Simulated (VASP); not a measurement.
# B18N17O (a cell with a defect) in VASP: single point with PBE

Aim: the single point of B18N17O (a cell with a defect) with PBE.

Everything below comes from runs of VASP 6.6.1. Logs are shortened: lines on timing, memory, paths and dates and some standing lists are left out, and cuts for length are marked.

## Step 1: The cell of the first run

The cell holds a defect, 36 atoms: a = 7.465 Å, b = 7.465 Å, c = 6.495 Å, α = 90.00°, β = 90.00°, γ = 120.00°.

## Step 2: Single point, PBE, collinear spin

Contents of INCAR:

```
PREC     = Accurate       # precision mode
ENCUT    = 520            # plane-wave cutoff, eV
EDIFF    = 1E-6           # SCF threshold, eV
ISMEAR   = -1             # smearing method
SIGMA    = 0.01           # smearing width, eV
LREAL    = Auto         
LASPH    = T              # aspherical terms in the spheres
NELM     = 200            # most SCF steps
ALGO     = Normal         # electronic algorithm
ISIF     = 2              # what is computed and relaxed
LWAVE    = F              # write WAVECAR
LCHARG   = F              # write CHGCAR
ISPIN    = 2              # spin polarisation
MAGMOM   = 0.02 0.01 0.02 0.01 0.03 0.02 0.02 0.01 0.04 0.02 0.02 0.01 0.03 0.02 0.02 0.01 0.02 0.01 0 -0.01 0 -0.01 0 -0.01 -0.01 -0.01 0 0 -0.01 0 -0.01 -0.01 -0.01 0 -0.01 -0.01 # initial moments
LORBIT   = 11             # projections on sites
NUPDOWN  = 1.0            # fixed moment
GGA      = PE             # functional
NBANDS   = 100            # bands
GGA_COMPAT= F
```

Contents of KPOINTS:

```
Automatic mesh
0
Gamma
  1 1 1
```

Contents of POSCAR:

```
B18N17O
1.0
    7.4650312844      0.0000000000      0.0000000000
   -3.7325156422      6.4649067324      0.0000000000
    0.0000000000      0.0000000000      6.4954828762
B N O
18 17 1
Direct
    0.1465040527      0.1853639517      0.2503085181
    0.1860825018      0.1470266477      0.7504114322
    0.1477406472      0.5200133729      0.2504502478
    0.1861490644      0.4804197802      0.7502150393
    0.1477056138      0.8524812062      0.2502434528
    0.1863816435      0.8138029020      0.7503746608
    0.4774761998      0.1795061996      0.2499878981
    0.5197794497      0.1469825278      0.7506996199
    0.4778751393      0.5222999151      0.2503233372
    0.5194582983      0.4807386224      0.7503835778
    0.4801875865      0.8524101186      0.2500641161
    0.5197729089      0.8140447533      0.7504973515
    0.8147070333      0.1854745920      0.2502415985
    0.8530836726      0.1471053568      0.7504261272
    0.8206235336      0.5226887565      0.2505061239
    0.8532089061      0.4804121564      0.7501473644
    0.8148555889      0.8537004729      0.2502368092
    0.8531700986      0.8141101661      0.7503868308
    0.0759885486      0.2576509895      0.7503647859
    0.2581765636      0.0769460020      0.2503562655
    0.0758418668      0.5909611819      0.7502300944
    0.2585856656      0.4091595126      0.2503664210
    0.0759417835      0.9242643280      0.7503890685
    0.2575331874      0.7426599996      0.2502432398
    0.4093962474      0.2578770367      0.7505539986
    0.5915949915      0.0770191905      0.2500534967
    0.4091412393      0.5910604709      0.7503008404
    0.4092370581      0.9243568219      0.7504937095
    0.5910505092      0.7415739774      0.2502097889
    0.7426205857      0.2575799884      0.7504737304
    0.9244101895      0.0757888565      0.2502498801
    0.7423261872      0.5908041512      0.7502864894
    0.9231363044      0.4085895437      0.2504265243
    0.7425506223      0.9242107341      0.7504406874
    0.9232348356      0.7419840142      0.2501351440
    0.5903599535      0.4097707731      0.2502949852
```

Potentials or basis: VASP PAW PBE potentials, release 64 (B, N, O).

Launch:

```sh
> cat potpaw_PBE.64/B/POTCAR potpaw_PBE.64/N/POTCAR potpaw_PBE.64/O/POTCAR > POTCAR
> mpirun -np 1 vasp_gam > vasp.out
```

OUTCAR:

```text
PREC = Accurate
   ENCUT = 520
   EDIFF = 1E-6
   ISMEAR = -1
   LREAL = Auto
   LASPH = T
   NELM = 200
   ISIF = 2
   ISPIN = 2
   LORBIT = 11
   NUPDOWN = 1.0
   GGA = PE

 ion  position               nearest neighbor table
   1  0.147  0.185  0.250-  20 1.42  31 1.44  22 1.45
   2  0.186  0.147  0.750-  19 1.43  23 1.44  25 1.44
   3  0.148  0.520  0.250-  22 1.43  24 1.44  33 1.45
   4  0.186  0.480  0.750-  21 1.43  19 1.44  27 1.44
   5  0.148  0.852  0.250-  24 1.42  20 1.45  35 1.45
   6  0.186  0.814  0.750-  23 1.43  21 1.44  28 1.44
[... 28 lines left out ...]
  35  0.923  0.742  0.250-  15 1.42  17 1.42   5 1.45
  36  0.590  0.410  0.250-   9 1.45  15 1.49   7 1.49

  LATTYP: Found a hexagonal cell.
 ALAT       =     7.4650312844
 C/A-ratio  =     0.8701213202

  Lattice vectors:

 A1 = (   7.4650312844,   0.0000000000,   0.0000000000)
 A2 = (  -3.7325156422,   6.4649067324,   0.0000000000)
 A3 = (   0.0000000000,   0.0000000000,   6.4954828762)

Analysis of symmetry for initial positions (statically):
=====================================================================
 Subroutine PRICEL returns:
 Original cell was already a primitive cell.

 Routine SETGRP: Setting up the symmetry group for a
 hexagonal supercell.

 Subroutine GETGRP returns: Found  1 space group operations
 (whereof  1 operations were pure point group operations)
 out of a pool of 24 trial point group operations.

The static configuration has the point symmetry C_1 .

Analysis of symmetry for dynamics (positions and initial velocities):
=====================================================================
 Subroutine PRICEL returns:
 Original cell was already a primitive cell.

 Routine SETGRP: Setting up the symmetry group for a
 hexagonal supercell.

 Subroutine GETGRP returns: Found  1 space group operations
 (whereof  1 operations were pure point group operations)
 out of a pool of 24 trial point group operations.

The dynamic configuration has the point symmetry C_1 .

Analysis of structural, dynamic, and magnetic symmetry:
=====================================================================
 Subroutine PRICEL returns:
 Original cell was already a primitive cell.

 Routine SETGRP: Setting up the symmetry group for a
 hexagonal supercell.

 Subroutine GETGRP returns: Found  1 space group operations
[... 183 lines left out ...]
   NGX = 27   NGY = 27   NGZ = 25

 number of electron     144.9999998 magnetization       1.0000800

 Free energy of the ion-electron system (eV)
  ---------------------------------------------------
  ext. energy  EPLUGINS =         0.00000000
  ---------------------------------------------------
  free energy    TOTEN  =      -308.80335050 eV

  energy without entropy =     -308.79288476  energy(sigma->0) =     -308.79811763

 E-fermi :   3.1840     XC(G=0): -10.2452

 val. band max:        6.1232219045   @ k =   0.0000   0.0000   0.0000
 cond. band min:       6.1488680476   @ k =   0.0000   0.0000   0.0000
 fundamental gap:      0.0256461431
 Fermi energy:         6.1360449760

 spin component 1

 k-point     1 :       0.0000    0.0000    0.0000
  band No.  band energies     occupation
      1     -19.5446      1.00000
      2     -15.2081      1.00000
      3     -14.7614      1.00000
      4     -13.7157      1.00000
      5     -13.7012      1.00000
      6     -13.5779      1.00000
[... 76 lines left out ...]
     83       9.5782      0.00000
     84       9.6026      0.00000
 Fermi energy:         3.1839546479

 spin component 2

 k-point     1 :       0.0000    0.0000    0.0000
  band No.  band energies     occupation
      1     -19.5374      1.00000
      2     -15.1898      1.00000
      3     -14.7497      1.00000
      4     -13.7096      1.00000
      5     -13.6854      1.00000
      6     -13.5638      1.00000
[... 76 lines left out ...]
     83       9.7494      0.00000
     84       9.8388      0.00000
 [bands above 84 left out]

------------------------ aborting loop because EDIFF is reached ----------------------------------------

  FORCE on cell =-STRESS in cart. coord.  units (eV):
  Direction    XX          YY          ZZ          XY          YZ          ZX
  --------------------------------------------------------------------------------------
  -------------------------------------------------------------------------------------
  Total       22.3733241     20.5646131     11.4301358     -1.5853288     -0.0014509      0.0012272
  in kB      114.3498917    105.1055835     58.4193383     -8.1026035     -0.0074153      0.0062723
  external PRESSURE =      92.6249379 kB  Pullay stress =       0.0000000 kB

 VOLUME and BASIS-vectors are now :
 -----------------------------------------------------------------------------
  energy-cutoff  :      520.00
  volume of cell :      313.48
      direct lattice vectors                 reciprocal lattice vectors
     7.465031284  0.000000000  0.000000000     0.133957911  0.077340636  0.000000000
    -3.732515642  6.464906732  0.000000000     0.000000000  0.154681273  0.000000000
     0.000000000  0.000000000  6.495482876     0.000000000  0.000000000  0.153953142

 POSITION                                       TOTAL-FORCE (eV/Angst)
 -----------------------------------------------------------------------------------
      0.40178      1.19836      1.62587        -0.520276      0.466797      0.003364
      0.84033      0.95051      4.87428         0.276362     -0.219116      0.003176
     -0.83807      3.36184      1.62680        -0.290822      0.404670     -0.007694
     -0.40357      3.10587      4.87301         0.390882     -0.091881      0.007632
     -2.07927      5.51121      1.62545        -0.387631      0.219581     -0.000142
     -1.64619      5.26116      4.87405         0.333264     -0.196735     -0.001871
[... 28 lines left out ...]
      4.12251      4.79686      1.62475         0.500427     -0.423998      0.013302
      2.87758      2.64913      1.62579         0.752622     -0.443965     -0.000302
 -----------------------------------------------------------------------------------
    total drift:                               -0.002440      0.001575     -0.001054

  FREE ENERGIE OF THE ION-ELECTRON SYSTEM (eV)
  ---------------------------------------------------
  free  energy   TOTEN  =      -308.8033505036 eV

  energy  without entropy=     -308.7928847634  energy(sigma->0) =     -308.79811763

 total charge

# of ion       s       p       d       tot
------------------------------------------
    1        0.738   1.475   0.000   2.213
    2        0.741   1.471   0.000   2.211
    3        0.732   1.457   0.000   2.189
    4        0.741   1.472   0.000   2.213
    5        0.730   1.475   0.000   2.205
    6        0.739   1.478   0.000   2.217
[... 28 lines left out ...]
   35        1.220   2.839   0.000   4.058
   36        1.530   3.714   0.000   5.244
--------------------------------------------------
tot         35.501  78.283   0.000 113.784

 magnetization (x)

# of ion       s       p       d       tot
------------------------------------------
    1        0.003   0.030   0.000   0.032
    2        0.001   0.015   0.000   0.016
    3        0.003   0.036   0.000   0.039
    4        0.001   0.017   0.000   0.018
    5        0.005   0.067   0.000   0.072
    6        0.003   0.033   0.000   0.036
[... 28 lines left out ...]
   35       -0.001  -0.012   0.000  -0.013
   36       -0.001  -0.008   0.000  -0.009
--------------------------------------------------
tot          0.031   0.453   0.000   0.484
```

Wall time 2.4 min (1 thread of Intel Xeon 8481C, shared host); peak memory 0.48 GiB.

Results:

```yaml
Free_energy: -308.8034 eV
Pressure: 9.3 GPa
Largest_force: 0.874 eV/Å
Net_moment: 1.00 μB per cell
Site_moments: B +0.03, +0.02, +0.04, +0.07, +0.09 (each value once); N -0.01, -0.02 (each value once); O -0.01 μB
Valence_electrons_inside_the_program's_atomic_spheres: B 2.21, 2.19, 2.22, 2.15, 2.17, 2.23, 2.14 (each value once); N 4.05, 4.06 (each value once); O 5.24
```

Forces in eV/Å, atoms in the order of the input:
```
B   -0.520  0.467  0.003
B    0.276 -0.219  0.003
B   -0.291  0.405 -0.008
B    0.391 -0.092  0.008
B   -0.388  0.220  0.000
B    0.333 -0.197 -0.002
B   -0.511  0.269  0.016
B    0.322 -0.137 -0.015
B   -0.490  0.270 -0.001
B    0.267 -0.161  0.000
B   -0.501  0.059  0.008
B    0.278 -0.285 -0.009
B   -0.534  0.295  0.000
B    0.350 -0.208  0.000
B   -0.471  0.315 -0.016
B    0.284 -0.203  0.016
B   -0.668  0.216 -0.005
B    0.334 -0.123 -0.003
N   -0.377  0.130 -0.005
N    0.618 -0.220 -0.010
N   -0.321  0.241 -0.007
N    0.488 -0.455  0.001
N   -0.454  0.251 -0.001
N    0.569 -0.337  0.001
N   -0.266  0.205  0.002
N    0.469 -0.023 -0.004
N   -0.455  0.252  0.002
N   -0.358  0.156  0.008
N    0.645 -0.178  0.001
N   -0.451  0.250 -0.002
N    0.540 -0.321  0.001
N   -0.301  0.130 -0.004
N    0.246 -0.375  0.006
N   -0.308  0.271  0.004
N    0.500 -0.424  0.013
O    0.753 -0.444  0.000
```

Caveat: the k points lie up to 0.97 Å⁻¹ apart, too coarse for converged energies, forces and pressures; the total moment is fixed, so each spin has its own Fermi level and the state may be an excited one.
